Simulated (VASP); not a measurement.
Al, 1 atom in the cell. Symmetry: Fm-3m, No. 225, cubic system. Conventional cell: a = 4.015 Å, b = 4.015 Å, c = 4.015 Å, α = 90.00°, β = 90.00°, γ = 90.00°. Al (site symmetry m-3m) has 12 Al at 2.84 Å within 3.7 Å. 

| Quantity | Value |
| --- | --- |
| Program | VASP 6.6.1 |
| Task | single point |
| Functional | PBEsol |
| Potentials or basis | VASP PAW PBE potentials, release 64 (Al) |
| Cutoff | 520 eV |
| k mesh | 17 × 17 × 17 |
| Occupations | fermi-dirac, width 0.05 eV |
| Spin | no spin polarisation |
| Dipole correction | no |
| Further INCAR settings | ALGO = Normal; EDIFF = 1e-06; NBANDS = 8 |

Potentials or basis: VASP PAW PBE potentials, release 64 (Al).

Command:

```bash
$ cat potpaw_PBE.64/Al/POTCAR > POTCAR
$ mpirun -np 1 vasp_std > vasp.out
```

Hardware: 1 thread of Oxide Virtual Turin-like Processor (shared host).

Q: How long does it take, and how much memory?

A: It took 26 s on 1 thread of Oxide Virtual Turin-like Processor, on a shared host, peak memory 0.11 GiB. Counts: scf iterations 9, k points 165.
